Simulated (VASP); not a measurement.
Input of a VASP 6.6.1 run:

The input INCAR:

```
SYSTEM = HoS4
PREC = Accurate
ENCUT = 500
EDIFF = 1E-6
ISMEAR = 0
SIGMA = 0.1
LREAL = .FALSE.
LASPH = .TRUE.
NELM = 200
ALGO = Normal
ISIF = 2
LWAVE = .FALSE.
LCHARG = .FALSE.
GGA = PE
NBANDS = 24
GGA_COMPAT = .FALSE.
LMAXMIX = 6
```

Contents of KPOINTS:

```
regular mesh
0
G
  4 4 4
  0 0 0
```

The input POSCAR:

```
HoS4
1.0
    5.0665789600      0.0000000000      0.0000000000
    0.0000000000      5.0665789600      0.0000000000
    0.0000000000      0.0000000000      5.0665789600
Ho S
1 4
Direct
    0.0000000000      0.0000000000      0.0000000000
    0.2500000000      0.2500000000      0.2500000000
    0.7500000000      0.7500000000      0.2500000000
    0.2500000000      0.7500000000      0.7500000000
    0.7500000000      0.2500000000      0.7500000000
```

Potentials or basis: VASP PAW PBE potentials, release 64 (Ho_3, S), 4f in core.

Run with:

```sh
$ cat potpaw_PBE.64/Ho_3/POTCAR potpaw_PBE.64/S/POTCAR > POTCAR
$ mpirun -np 1 vasp_std > vasp.out
```

**Question.** What does it give for the pressure?

**Answer.** 17.3 GPa.

**Question.** What does it give for the band gap on the k mesh?

**Answer.** Zero (an odd number of electrons rules out a gap without spin polarisation).

Caveat: the cell stands under pressure; spin-orbit coupling is left out, which moves the levels of the heavy elements; the 4f electrons are frozen in the core, so they carry no moment and show no levels; an odd number of electrons without spin polarisation forces a metal; a magnetic or distorted state may lie lower; the run has no spin polarisation. Spin polarisation is off, so any magnetic state and its effect on volume and gap are missing.

Run time: the PBE single point behind this (5 atoms in its input) needed 33 s on one MPI rank of Intel Xeon Platinum 8375C (Ice Lake). The host was shared, so the time is rough.
